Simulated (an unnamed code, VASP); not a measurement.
Two plane-wave programs on SiS4

Contents of INCAR:

```
  PREC = Accurate
  ENCUT = 500
  EDIFF = 1E-6
  ISMEAR = 0
  SIGMA = 0.1
  LREAL = False
  LASPH = True
  NELM = 120
  ALGO = Normal
  ISIF = 2
  LWAVE = False
  LCHARG = False
  GGA = PE
  NBANDS = 22
  GGA_COMPAT = False
```

File KPOINTS:

```
Automatic mesh
0
Gamma
  4 4 4
```

POSCAR

```
SiS4
1.0
    4.9675722800      0.0000000000      0.0000000000
    0.0000000000      4.9675722800      0.0000000000
    0.0000000000      0.0000000000      4.9675722800
Si S
1 4
Direct
    0.5000000000      0.5000000000      0.5000000000
    0.0000000000      0.5000000000      0.5000000000
    0.5000000000      0.0000000000      0.5000000000
    0.5000000000      0.5000000000      0.0000000000
    0.0000000000      0.0000000000      0.0000000000
```

Input for the unnamed code:

```yaml
crystal:
  lattice:
    - [4.96757228, 0.0, 0.0]
    - [0.0, 4.96757228, 0.0]
    - [0.0, 0.0, 4.96757228]
  atoms:
    - { symbol: Si, position: [0.5, 0.5, 0.5] }
    - { symbol: S, position: [0.0, 0.5, 0.5] }
    - { symbol: S, position: [0.5, 0.0, 0.5] }
    - { symbol: S, position: [0.5, 0.5, 0.0] }
    - { symbol: S, position: [0.0, 0.0, 0.0] }
basis:
  ecutwfc: 420
kpoints:
  mp_grid: { grid: [4, 4, 4] }
hamiltonian:
  xc: pbe
scf:
  occupations: { method: gaussian, width: 0.1 }
  lower_state_search: "off"
output:
  forces: true
  stress: true
  eigenvalues: true
```

Alike in both runs: task single point; functional PBE; k mesh 4 × 4 × 4; occupations gaussian, width 0.1 eV; no spin polarisation.

|  | VASP | unnamed code |
| --- | --- | --- |
| version | VASP 6.6.1 | unnamed code |
| potentials or method | VASP PAW PBE potentials, release 64 (Si, S) | scalar-relativistic, plane waves, PAW |
| plane-wave cutoff (eV) | 500 | 420 |
| valence electrons in the cell | 28 | 28 |

The unnamed code gave:

* gap on the k mesh at the Fermi level (eV): none
* pressure (GPa): -10.5

Q: Estimate VASP's values.

A: gap on the k mesh at the Fermi level (eV): none; pressure (GPa): -10.6.

A gap of «none» marks a metal or a gap that the smearing closes. The functional is the same, so the differences come from potentials, cutoffs and numerics.

Time and hardware:

|  | unnamed code | VASP |
| --- | --- | --- |
| wall time | 0.89 s | not given |
| run on | 1 thread | 1 core |
| processor | Intel Xeon 6975P-C (Granite Rapids) | Intel Xeon 8259CL |
| launch command | `dft run input.yaml --threads 1 --pin off --max-ram 2560MiB --backend cpu --events-out ev --progress --plain --runs-dir out` | `mpirun -np 1 vasp_std > vasp.out` |

Each run was timed once on a shared host, so it is rough. A time includes anything else that the run computed. The unnamed code was a development build. These times show the scale of the cost.
